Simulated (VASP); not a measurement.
Here is a VASP 6.6.1 calculation.

File INCAR:

```
ALGO = Normal ; EDIFF = 1E-6
EDIFFG = -0.01 ; ENCUT = 600
GGA = PS ; IBRION = 2
ISIF = 3 ; ISMEAR = 0
LASPH = True ; LCHARG = False
LREAL = False ; LWAVE = False
NELM = 80 ; NSW = 80
PREC = Accurate ; SIGMA = 0.1
```

Contents of KPOINTS:

```
k-points
0
Gamma
  18 18 10
```

Contents of POSCAR:

```
Cr
1.0
    2.4526636119      0.0000000000      0.0000000000
   -1.2263318059      2.1240689948      0.0000000000
    0.0000000000      0.0000000000      4.4182772727
Cr
2
Direct
    0.3333333333      0.6666666667      0.2500000000
    0.6666666667      0.3333333333      0.7500000000
```

Potentials or basis: VASP PAW PBE potentials, release 64 (Cr_pv).

Run with:

```bash
$ cat potpaw_PBE.64/Cr_pv/POTCAR > POTCAR
$ mpirun -np 1 vasp_std > vasp.out
```

(1) What does it give for the relaxed cell?

(2) Estimate the band gap on the k mesh.

(3) Estimate the relaxed volume.

(4) Estimate the space group after relaxing (to 0.1 Å).

Answers

(1) a = 2.454 Å, b = 2.454 Å, c = 4.396 Å, α = 90.00°, β = 90.00°, γ = 120.00°.

(2) zero (bands 12 and 13 overlap by 1.33 eV).

(3) 11.46 Å³/atom.

(4) P6_3/mmc (No. 194).

Caveat: the PAW data sets were made with another functional, which shifts forces and pressure a little; the run has no spin polarisation.

Run time: the PBEsol cell relaxation behind this (2 atoms in its input) took 2 min of wall time on one MPI rank of Intel Xeon 6975P-C (Granite Rapids). The host was shared, so the time is rough.
